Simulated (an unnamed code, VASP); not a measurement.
# EuS in VASP and in the unnamed code

Contents of POSCAR:

```
EuS
1.0
    0.0000000000      2.9785018700      2.9785018700
    2.9785018700      0.0000000000      2.9785018700
    5.9570037400      5.9570037400      0.0000000000
Eu S
2 2
Direct
    0.5000000000      0.5000000000      0.2500000000
    0.5000000000      0.5000000000      0.7500000000
    0.0000000000      0.0000000000      0.0000000000
    0.0000000000      0.0000000000      0.5000000000
```

Contents of INCAR.step1:

```
SYSTEM = EuS
PREC = Accurate
ENCUT = 800
ISMEAR = 0
SIGMA = 0.05
LREAL = .False.
LASPH = .True.
NELM = 200
ISPIN = 2
MAGMOM = 7 -7 0 0
LMAXMIX = 6
LDAU = .True.
LDAUTYPE = 2
LDAUL = 3 -1
LDAUU = 2 0
LDAUJ = 0 0
NBANDS = 35
GGA = PE
ALGO = Normal
EDIFF = 1E-5
LWAVE = .True.
LCHARG = .False.
GGA_COMPAT = .False.
```

File INCAR.step2:

```
SYSTEM = EuS
PREC = Accurate
ENCUT = 800
EDIFF = 1E-6
ISMEAR = 0
SIGMA = 0.05
LREAL = .False.
LASPH = .True.
NELM = 200
ALGO = Normal
ISIF = 2
LWAVE = .False.
LCHARG = .False.
ISPIN = 2
MAGMOM = 7 -7 0 0
LORBIT = 11
LMAXMIX = 6
LDAU = .True.
LDAUTYPE = 2
LDAUL = 3 -1
LDAUU = 2 0
LDAUJ = 0 0
LDAUPRINT = 1
METAGGA = R2SCAN
LMIXTAU = .True.
NBANDS = 35
ISTART = 1
GGA_COMPAT = .False.
```

File KPOINTS:

```
Automatic mesh
0
Gamma
  6 6 6
  0 0 0
```

The input input.yaml:

```yaml
crystal:
  lattice:
    - [0.0, 2.97850187, 2.97850187]
    - [2.97850187, 0.0, 2.97850187]
    - [5.95700374, 5.95700374, 0.0]
  atoms:
    - { symbol: Eu, position: [0.5, 0.5, 0.25], spin: 7.0 }
    - { symbol: Eu, position: [0.5, 0.5, 0.75], spin: -7.0 }
    - { symbol: S, position: [0.0, 0.0, 0.0] }
    - { symbol: S, position: [0.0, 0.0, 0.5] }
hamiltonian:
  xc: r2scan
  pseudopotentials: { kind: paw }
  hubbard: { sites: [{ species: Eu, l: f, u_eff: 2.0 }] }
magnetization:
  spin_polarized: true
kpoints:
  mp_grid: { grid: [6, 6, 6] }
scf:
  occupations: { method: gaussian, width: 0.05 }
output:
  forces: true
  stress: true
  eigenvalues: true
```

Alike in both runs: task single point; functional r2SCAN; k mesh 6 × 6 × 6; occupations gaussian, width 0.05 eV; collinear spin; Hubbard terms Eu f U = 2.0 eV.

|  | VASP | unnamed code |
| --- | --- | --- |
| version | VASP 6.6.1 | unnamed code |
| potentials or method | VASP PAW PBE potentials, release 64 (Eu, S) | unnamed-code PAW |
| plane-wave cutoff (eV) | 800 | 500 |
| valence electrons in the cell | 46 | 46 |

|  | VASP | unnamed code | unnamed code less VASP |
| --- | --- | --- | --- |
| gap on the k mesh at the Fermi level (eV) | 0.04 | 0.32 | +0.281 |
| least direct gap on the mesh (eV) | 0.12 | 0.42 | +0.296 |
| pressure (GPa) | -0.8 | -0.5 | +0.30 |
| net moment per atom (μB) | 0.00 | 0.00 | 0.000 |
| size of the moment on the site where the two differ most (μB) | 6.58 | 6.86 | +0.280 |

VASP's potentials were made for PBE, not for r2SCAN. Site moments also hang on the region over which each program counts them. The programs project onto different local orbitals, so the same U acts differently, and such runs can settle in different states.

Neither program's run includes spin-orbit coupling. Noted on the unnamed code's run: the magnetic or orbital state may not be the lowest.

Time and hardware:

- unnamed code: 16 s of wall time on 2 threads of an Intel Xeon Platinum 8488C (Sapphire Rapids), started by `dft run input.yaml --threads 2 --pin off --max-ram 5632MiB --backend cpu --events-out ev --progress --plain --runs-dir out`.

Each run was timed once on a host shared with other jobs, which can slow it. A run may also have computed things that aren't shown. The unnamed code was a development build. These times show the scale of the cost.
